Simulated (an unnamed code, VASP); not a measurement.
One calculation of Pb, two programs

The input INCAR:

```
  PREC = Accurate
  ENCUT = 520
  EDIFF = 1E-6
  ISMEAR = 0
  SIGMA = 0.1
  LREAL = F
  LASPH = T
  NELM = 60
  ALGO = Normal
  ISIF = 2
  LWAVE = F
  LCHARG = F
  GGA = PE
  NBANDS = 13
```

KPOINTS

```
Automatic mesh
0
Gamma
  16 16 16
```

POSCAR

```
Pb
1.0
   -1.9225067950      1.9225067950      1.9225067950
    1.9225067950     -1.9225067950      1.9225067950
    1.9225067950      1.9225067950     -1.9225067950
Pb
1
Direct
    0.0000000000      0.0000000000      0.0000000000
```

Input for the unnamed code:

```yaml
crystal:
  lattice:
    - [-1.922506795, 1.922506795, 1.922506795]
    - [1.922506795, -1.922506795, 1.922506795]
    - [1.922506795, 1.922506795, -1.922506795]
  atoms:
    - { symbol: Pb, position: [0.0, 0.0, 0.0] }
basis:
  ecutwfc: 420
kpoints:
  mp_grid: { grid: [16, 16, 16] }
hamiltonian:
  xc: pbe
scf:
  occupations: { method: gaussian, width: 0.1 }
output:
  forces: true
  stress: true
  eigenvalues: true
  populations: true
```

Alike in both runs: task single point; functional PBE; k mesh 16 × 16 × 16; occupations gaussian, width 0.1 eV; no spin polarisation.

|  | VASP | unnamed code |
| --- | --- | --- |
| version | VASP 6.6.1 | unnamed code |
| potentials or method | VASP PAW PBE potentials, release 64 (Pb_d) | scalar-relativistic, plane waves, PAW |
| plane-wave cutoff (eV) | 520 | 420 |
| valence electrons in the cell | 14 | 14 |

The unnamed code gave:

- gap on the k mesh at the Fermi level (eV): none
- pressure (GPa): 5.9

Estimate VASP's values.

gap on the k mesh at the Fermi level (eV): none; pressure (GPa): 5.8.

A gap of «none» marks a metal or a gap that the smearing closes. The functional is the same, so the differences come from potentials, cutoffs and numerics.

Spin-orbit coupling is off throughout.
